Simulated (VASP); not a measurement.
Here is a VASP 6.6.1 calculation.

INCAR

```
PREC = Accurate
ENCUT = 520
EDIFF = 1E-6
ISMEAR = 0
SIGMA = 0.04
LREAL = False
LASPH = True
NELM = 120
ALGO = Normal
ISIF = 2
LWAVE = False
LCHARG = True
LDIPOL = True
IDIPOL = 3
DIPOL = 0.5 0.5 0.618
GGA = PS
IVDW = 13
LELF = True
LVHAR = True
LVACPOTAV = True
NBANDS = 26
GGA_COMPAT = False
NELMDL = -8
```

The input KPOINTS:

```
regular mesh
0
Gamma
  12 12 1
```

The input POSCAR:

```
Hf2CO2
1.0
    3.2130557262      0.0000000000      0.0000000000
   -1.6065278631      2.7825878827      0.0000000000
    0.0000000000      0.0000000000     25.9800000000
O Hf C
2 2 1
Direct
    0.3333333333      0.6666666667      0.5289866904
    0.6666666667      0.3333333333      0.7065870063
    0.6666666667      0.3333333333      0.5649417578
    0.3333333333      0.6666666667      0.6703544535
    0.0000000000      0.0000000000      0.6176410906
```

Potentials or basis: VASP PAW PBE potentials, release 64 (O, Hf_pv, C).

The run is started by

```bash
$ cat potpaw_PBE.64/O/POTCAR potpaw_PBE.64/Hf_pv/POTCAR potpaw_PBE.64/C/POTCAR > POTCAR
$ mpirun -np 1 vasp_std > vasp.out
```

(1) Estimate the band gap on the k mesh.

(2) What does it give for the dispersion energy per atom?

Results:

(1) 0.89 eV (least direct gap 2.02 eV).

(2) -0.081 eV.

Caveat: spin-orbit coupling is left out, which moves the levels of the heavy elements.

Time and hardware: the PBEsol+D4 single point behind this (5 atoms in its input) took 2.7 min of wall time on one MPI rank of Intel Xeon Platinum 8375C (Ice Lake). The host was shared, so the time is rough.
